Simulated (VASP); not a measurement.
# BN (P6_3mc) in VASP: relaxation of cell and atoms with LDA

Aim: the relaxation of cell and atoms of BN with LDA.

Program: VASP 6.6.1. These are calculated values, not measurements. Logs are shortened: lines on timing, memory, paths and dates and some standing lists are left out, and cuts for length are marked.

## 1. The cell of the first run

Symmetry: P6_3mc, No. 186, hexagonal system. Conventional cell: a = 2.554 Å, b = 2.554 Å, c = 4.227 Å, α = 90.00°, β = 90.00°, γ = 120.00°. Within 2.1 Å of B (site symmetry 3m) lie 4 N at 1.57 to 1.58 Å. N (site symmetry 3m) has 4 B at 1.57 to 1.58 Å within 2.1 Å.

## 2. Relaxation of cell and atoms, LDA

Input file INCAR:

```
PREC = Accurate
ENCUT = 600
EDIFF = 1E-7
ISMEAR = 0
SIGMA = 0.1
LREAL = False
LASPH = True
NELM = 120
ALGO = Normal
ISIF = 3
LWAVE = False
LCHARG = False
GGA = CA
IBRION = 2
NSW = 100
EDIFFG = -0.05
GGA_COMPAT = False
NELMIN = 4
```

Input file KPOINTS:

```
regular mesh
0
Gamma
  9 9 6
```

Input file POSCAR:

```
BN
1.0
    2.5539396000      0.0000000000      0.0000000000
   -1.2769698000      2.2117765700      0.0000000000
    0.0000000000      0.0000000000      4.2268550000
B N
2 2
Direct
    0.6666666700      0.3333333300      0.9997240000
    0.3333333300      0.6666666700      0.4997240000
    0.6666666700      0.3333333300      0.6252760000
    0.3333333300      0.6666666700      0.1252760000
```

Potentials or basis: VASP PAW LDA potentials, release 64 (B, N).

Started as:

```console
$ cat potpaw_LDA.64/B/POTCAR potpaw_LDA.64/N/POTCAR > POTCAR
$ mpirun -np 1 vasp_std > vasp.out
```

OUTCAR:

```text
PREC = Accurate
   ENCUT = 600
   EDIFF = 1E-7
   ISMEAR = 0
   LREAL = False
   LASPH = True
   NELM = 120
   ISIF = 3
   GGA = CA
   IBRION = 2
   NSW = 100
   EDIFFG = -0.05
   NELMIN = 4

 ion  position               nearest neighbor table
   1  0.667  0.333  1.000-   4 1.57   4 1.57   4 1.57   3 1.58
   2  0.333  0.667  0.500-   3 1.57   3 1.57   3 1.57   4 1.58
   3  0.667  0.333  0.625-   2 1.57   2 1.57   2 1.57   1 1.58
   4  0.333  0.667  0.125-   1 1.57   1 1.57   1 1.57   2 1.58

  LATTYP: Found a hexagonal cell.
 ALAT       =     2.5539396000
 C/A-ratio  =     1.6550332670

  Lattice vectors:

 A1 = (   2.5539396000,   0.0000000000,   0.0000000000)
 A2 = (  -1.2769698000,   2.2117765700,   0.0000000000)
 A3 = (   0.0000000000,   0.0000000000,   4.2268550000)

Analysis of symmetry for initial positions (statically):
=====================================================================
 Subroutine PRICEL returns:
 Original cell was already a primitive cell.

 Routine SETGRP: Setting up the symmetry group for a
 hexagonal supercell.

 Subroutine GETGRP returns: Found 12 space group operations
 (whereof  6 operations were pure point group operations)
 out of a pool of 24 trial point group operations.

The static configuration has the point symmetry C_3v.
 The point group associated with its full space group is C_6v.

Analysis of symmetry for dynamics (positions and initial velocities):
=====================================================================
 Subroutine PRICEL returns:
 Original cell was already a primitive cell.

 Routine SETGRP: Setting up the symmetry group for a
 hexagonal supercell.

 Subroutine GETGRP returns: Found 12 space group operations
 (whereof  6 operations were pure point group operations)
 out of a pool of 24 trial point group operations.

The dynamic configuration has the point symmetry C_3v.
 The point group associated with its full space group is C_6v.

 Subroutine INISYM returns: Found 12 space group operations
 (whereof  6 operations are pure point group operations),
 and found     1 'primitive' translations

----------------------------------------------------------------------------------------

                                     Primitive cell

  volume of cell :      23.8764

  direct lattice vectors                    reciprocal lattice vectors
     2.553939600  0.000000000  0.000000000     0.391551938  0.226062617  0.000000000
    -1.276969800  2.211776570  0.000000000     0.000000000  0.452125234  0.000000000
     0.000000000  0.000000000  4.226855000     0.000000000  0.000000000  0.236582518

  length of vectors
     2.553939600  2.553939597  4.226855000     0.452125234  0.452125234  0.236582518

  position of ions in fractional coordinates (direct lattice)
     0.666666670  0.333333330  0.999724000
     0.333333330  0.666666670  0.499724000
     0.666666670  0.333333330  0.625276000
     0.333333330  0.666666670  0.125276000

  ion indices of the primitive-cell ions
   primitive index   ion index
                 1           1
                 2           2
                 3           3
                 4           4

----------------------------------------------------------------------------------------

 KPOINTS: regular mesh

Automatic generation of k-mesh.
 Grid dimensions read from file:
 generate k-points for:    9    9    6

 Generating k-lattice:

  Cartesian coordinates                     Fractional coordinates (reciprocal lattice)
     0.043505771  0.025118069  0.000000000     0.111111111 -0.000000000  0.000000000
     0.000000000  0.050236137  0.000000000     0.000000000  0.111111111  0.000000000
     0.000000000  0.000000000  0.039430420     0.000000000  0.000000000  0.166666667

  Length of vectors
     0.050236137  0.050236137  0.039430420

  Shift w.r.t. Gamma in fractional coordinates (k-lattice)
     0.000000000  0.000000000  0.000000000

 Subroutine IBZKPT returns following result:
 ===========================================

 Found     48 irreducible k-points:

 Following reciprocal coordinates:
            Coordinates               Weight
  0.000000  0.000000  0.000000      1.000000
  0.111111  0.000000  0.000000      6.000000
  0.222222 -0.000000  0.000000      6.000000
  0.333333  0.000000  0.000000      6.000000
  0.444444 -0.000000  0.000000      6.000000
  0.111111  0.111111  0.000000      6.000000
[... 16 lines left out ...]
  0.333333  0.222222  0.166667     24.000000
  0.333333  0.333333  0.166667      4.000000
 [... further k-points ...]
   k-points           NKPTS =     48   k-points in BZ     NKDIM =     48   number of bands    NBANDS=     12
   number of dos      NEDOS =    301   number of ions     NIONS =      4
   total plane-waves  NPLWV =  14400
   dimension x,y,z NGX =    20 NGY =   20 NGZ =   36
   dimension x,y,z NGXF=    40 NGYF=   40 NGZF=   72
   ions per type =               2   2
   NGX,Y,Z   is equivalent  to a cutoff of  13.02, 13.02, 14.16 a.u.
   NGXF,Y,Z  is equivalent  to a cutoff of  26.04, 26.04, 28.32 a.u.
 SYSTEM =  unknown system
   PREC   = accura    normal or accurate (medium, high low for compatibility)
   ISTART =      0    job   : 0-new  1-cont  2-samecut
   ICHARG =      2    charge: 1-file 2-atom 10-const
   ISPIN  =      1    spin polarized calculation?
   LNONCOLLINEAR =      F non collinear calculations
   LSORBIT =      F    spin-orbit coupling
   LASPH  =      T    aspherical Exc in radial PAW
   ENCUT  =  600.0 eV  44.10 Ry    6.64 a.u.   5.10  5.10  8.44*2*pi/ulx,y,z
   NELM   =    120;   NELMIN=  4; NELMDL= -5     # of ELM steps
   EDIFF  = 0.1E-06   stopping-criterion for ELM
   LREAL  =      F    real-space projection
   EDIFFG = -.5E-01   stopping-criterion for IOM
   NSW    =    100    number of steps for IOM
   IBRION =      2    ionic relax: 0-MD 1-quasi-New 2-CG
   NFREE  =      1    steps in history (QN), initial steepest desc. (CG)
   ISIF   =      3    stress and relaxation
   ISYM   =      2    0-nonsym 1-usesym 2-fastsym
   POTIM  = 0.5000    time-step for ionic-motion
   TEBEG  =    0.0;   TEEND  =   0.0 temperature during run
   PSTRESS=    0.0 pullay stress
   NELECT =      16.0000    total number of electrons
   NUPDOWN=      -1.0000    fix difference up-down
   EMIN   =  10.00;   EMAX   =-10.00  energy-range for DOS
   EFERMI =   0.00;   METHOD = LEGACY
   ISMEAR =     0;   SIGMA  =   0.10  broadening in eV -4-tet -1-fermi 0-gaus
   EFERMI_NEDOS =   21; number of points for ismear=-14 and -15
   IALGO  =     38    algorithm
   IMIX   =      4    mixing-type and parameters
     AMIX     =   0.40;   BMIX     =  1.00
     AMIX_MAG =   1.60;   BMIX_MAG =  1.00
  volume/ion in A,a.u.               =       5.97        40.28
  Fermi-wavevector in a.u.,A,eV,Ry     =   1.432600  2.707222 27.923836  2.052344
  Thomas-Fermi vector in A             =   2.552210
   LORBIT       =      0    0 simple, 1 ext, 2 COOP (PROOUT), +10 PAW based schemes
   GGA     = CA    functional components
   LHFCALC =     F    Hartree Fock is set to
   AEXX    =    0.0000 exact exchange contribution
   IVDW    =     0    specifies the selected vdW correction
   LEPSILON=     F    determine dielectric tensor
   LRPA    =     F    only Hartree local field effects (RPA)
 conjugate gradient relaxation of ions
 non-spin polarized calculation
 Gauss-broadening in eV      SIGMA  =   0.10
  energy-cutoff  :      600.00
  volume of cell :       23.88
 maximum number of plane-waves:       810
   NGX = 11   NGY = 11   NGZ = 17

--------------------------------------- Ionic step        1  -------------------------------------------

 number of electron      16.0000000 magnetization

 Free energy of the ion-electron system (eV)
  ---------------------------------------------------
  ext. energy  EPLUGINS =         0.00000000
  ---------------------------------------------------
  free energy    TOTEN  =       -38.72843979 eV

  energy without entropy =      -38.72843979  energy(sigma->0) =      -38.72843979

------------------------ aborting loop because EDIFF is reached ----------------------------------------

  FORCE on cell =-STRESS in cart. coord.  units (eV):
  Direction    XX          YY          ZZ          XY          YZ          ZX
  --------------------------------------------------------------------------------------
  -------------------------------------------------------------------------------------
  Total       -1.9379802     -1.9379802     -2.0014503      0.0000000      0.0000000      0.0000000
  in kB     -130.0441116   -130.0441112   -134.3031417      0.0000000      0.0000000      0.0000000
  external PRESSURE =    -131.4637881 kB  Pullay stress =       0.0000000 kB
[... 61 lines left out ...]
  energy  without entropy=      -38.7224650009  energy(sigma->0) =      -38.72246500

--------------------------------------- Ionic step        3  -------------------------------------------

 number of electron      16.0000002 magnetization

 Free energy of the ion-electron system (eV)
  ---------------------------------------------------
  ext. energy  EPLUGINS =         0.00000000
  ---------------------------------------------------
  free energy    TOTEN  =       -38.76288012 eV

  energy without entropy =      -38.76288012  energy(sigma->0) =      -38.76288012

 E-fermi :   8.3047     XC(G=0): -13.2122

 val. band max:        7.8522914564   @ k =   0.0000   0.0000   0.0000
 cond. band min:      12.7791216596   @ k =   0.3333   0.3333   0.0000
 fundamental gap:      4.9268302032
 Fermi energy:         8.3047323445

 k-point     1 :       0.0000    0.0000    0.0000
  band No.  band energies     occupation
      1     -12.6714      2.00000
      2      -8.3421      2.00000
      3      -3.3216      2.00000
      4       5.6704      2.00000
      5       5.6704      2.00000
      6       7.5760      2.00000
      7       7.8523      2.00000
      8       7.8523      2.00000
      9      16.1926      0.00000
     10      16.1926      0.00000
     11      16.4664      0.00000
     12      17.7600      0.00000
[... 331 lines left out ...]
 k-point    24 :       0.3333    0.3333    0.1667
  band No.  band energies     occupation
      1      -7.1075      2.00000
      2      -7.1075      2.00000
      3      -1.5254      2.00000
      4      -0.0409      2.00000
      5      -0.0409      2.00000
      6       1.8052      2.00000
      7       3.1166      2.00000
      8       3.1166      2.00000
      9      13.5421      0.00000
     10      19.9335      0.00000
     11      19.9335      0.00000
     12      21.3762      0.00000

 [... further k-points ...]

------------------------ aborting loop because EDIFF is reached ----------------------------------------

  FORCE on cell =-STRESS in cart. coord.  units (eV):
  Direction    XX          YY          ZZ          XY          YZ          ZX
  --------------------------------------------------------------------------------------
  -------------------------------------------------------------------------------------
  Total       -0.0210799     -0.0210799     -0.0079049      0.0000000      0.0000000     -0.0000000
  in kB       -1.4642585     -1.4642585     -0.5490939      0.0000000      0.0000000     -0.0000000
  external PRESSURE =      -1.1592036 kB  Pullay stress =       0.0000000 kB
[... 19 lines left out ...]
  FREE ENERGIE OF THE ION-ELECTRON SYSTEM (eV)
  ---------------------------------------------------
  free  energy   TOTEN  =       -38.7628801183 eV

  energy  without entropy=      -38.7628801183  energy(sigma->0) =      -38.76288012

 reached required accuracy - stopping structural energy minimisation
```

Run time: 34 s. Hardware: 1 thread of Intel Xeon 8481C, shared host; peak memory 0.13 GiB.

What came out:

```
Free energy                           : -38.7629 eV
Relaxed volume                        : 5.77 Å³/atom
Relaxed cell                          : a = 2.525 Å, b = 2.525 Å, c = 4.177 Å, α = 90.00°, β = 90.00°, γ = 120.00°
Space group after relaxing (to 0.1 Å) : P6_3mc (No. 186)
Energy gained by relaxing             : 8.6 meV/atom
Ionic steps                           : 3
Pressure after relaxing               : -0.1 GPa
Largest force after relaxing          : 0.028 eV/Å
Band gap on the k mesh                : 4.93 eV (least direct gap 8.28 eV)
```

Forces on the atoms (eV/Å):
```
B    0.000  0.000 -0.028
B    0.000  0.000 -0.028
N    0.000  0.000  0.028
N    0.000  0.000  0.028
```

Step by step:
```
step  energy change (eV)  largest force (eV/Å)  pressure (GPa)  volume (Å³)
   1              0.0000                0.0213          -13.15        23.88
   2              0.0060                0.0870           15.91        22.22
   3             -0.0344                0.0283           -0.12        23.07
```

Final structure:
```cif
data_structure
_symmetry_space_group_name_H-M 'P 1'
_symmetry_Int_Tables_number 1
_cell_length_a 2.5250
_cell_length_b 2.5250
_cell_length_c 4.1774
_cell_angle_alpha 90.000
_cell_angle_beta 90.000
_cell_angle_gamma 120.000
_cell_volume 23.07
loop_
_atom_site_label
_atom_site_type_symbol
_atom_site_fract_x
_atom_site_fract_y
_atom_site_fract_z
_atom_site_occupancy
B1 B 0.66667 0.33333 0.99984 1
B2 B 0.33333 0.66667 0.49984 1
N1 N 0.66667 0.33333 0.62516 1
N2 N 0.33333 0.66667 0.12516 1
```

Caveat: the relaxation stopped at a loose force limit of 0.05 eV/Å, so its end isn't a converged minimum. A k mesh can miss the band edges.
